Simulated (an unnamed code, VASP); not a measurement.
K15RbCl16: VASP beside the unnamed code

```
Rb K Cl
1.0
     0.00000    7.67839    7.67839
     7.67839    0.00000    7.67839
     7.67839    7.67839    0.00000
Rb K Cl
1 15 16
Direct
  0.00000 0.00000 0.00000
  0.50000 0.00000 0.00000
  0.00000 0.50000 0.00000
  0.00000 0.00000 0.50000
  0.25000 0.25000 0.25000
  0.50000 0.50000 0.00000
  0.50000 0.00000 0.50000
  0.75000 0.25000 0.25000
  0.00000 0.50000 0.50000
  0.25000 0.75000 0.25000
  0.25000 0.25000 0.75000
  0.50000 0.50000 0.50000
  0.75000 0.75000 0.25000
  0.75000 0.25000 0.75000
  0.25000 0.75000 0.75000
  0.75000 0.75000 0.75000
  0.12500 0.12500 0.12500
  0.62500 0.12500 0.12500
  0.12500 0.62500 0.12500
  0.12500 0.12500 0.62500
  0.37500 0.37500 0.37500
  0.62500 0.62500 0.12500
  0.62500 0.12500 0.62500
  0.87500 0.37500 0.37500
  0.12500 0.62500 0.62500
  0.37500 0.87500 0.37500
  0.37500 0.37500 0.87500
  0.62500 0.62500 0.62500
  0.87500 0.87500 0.37500
  0.87500 0.37500 0.87500
  0.37500 0.87500 0.87500
  0.87500 0.87500 0.87500
```

Alike in both runs: task electric field gradients; functional PBE; k mesh 2 × 2 × 2; occupations fermi-dirac, width 0.01 eV; no spin polarisation.

```csv
,VASP,unnamed code
version,VASP 6.6.1,unnamed code
potentials or method,"VASP PAW PBE potentials, release 64 (Rb_sv, K_sv, Cl)","plane-wave PAW, scalar-relativistic"
plane-wave cutoff (eV),520,420
valence electrons in the cell,256,256
```

|  | VASP | unnamed code | unnamed code less VASP |
| --- | --- | --- | --- |
| gap on the k mesh at the Fermi level (eV) | 4.82 | 4.82 | +0.001 |
| pressure (GPa) | 0.1 | 0.1 | +0.03 |
| rms of the force components (eV/Å) | 0.030 | 0.030 | 0.0000 |
| size of Vzz on the site where it differs most (V/Å²) | 4.1 | 4.1 | +0.07 |

Atom by atom the forces differ by 0.000 eV/Å (rms over components). The functional is the same, so the differences come from potentials, cutoffs and numerics.

Cost of the runs:

- unnamed code: 45 s of wall time on 1 thread of an Arm Neoverse V2, started by `dft run input.yaml --threads 1 --pin off --max-ram 3072MiB --backend cpu --events-out ev --progress --plain --runs-dir out`.

Each run was timed once on a shared host, so it is rough. A run may also have computed things that aren't shown. The unnamed code was a development build.
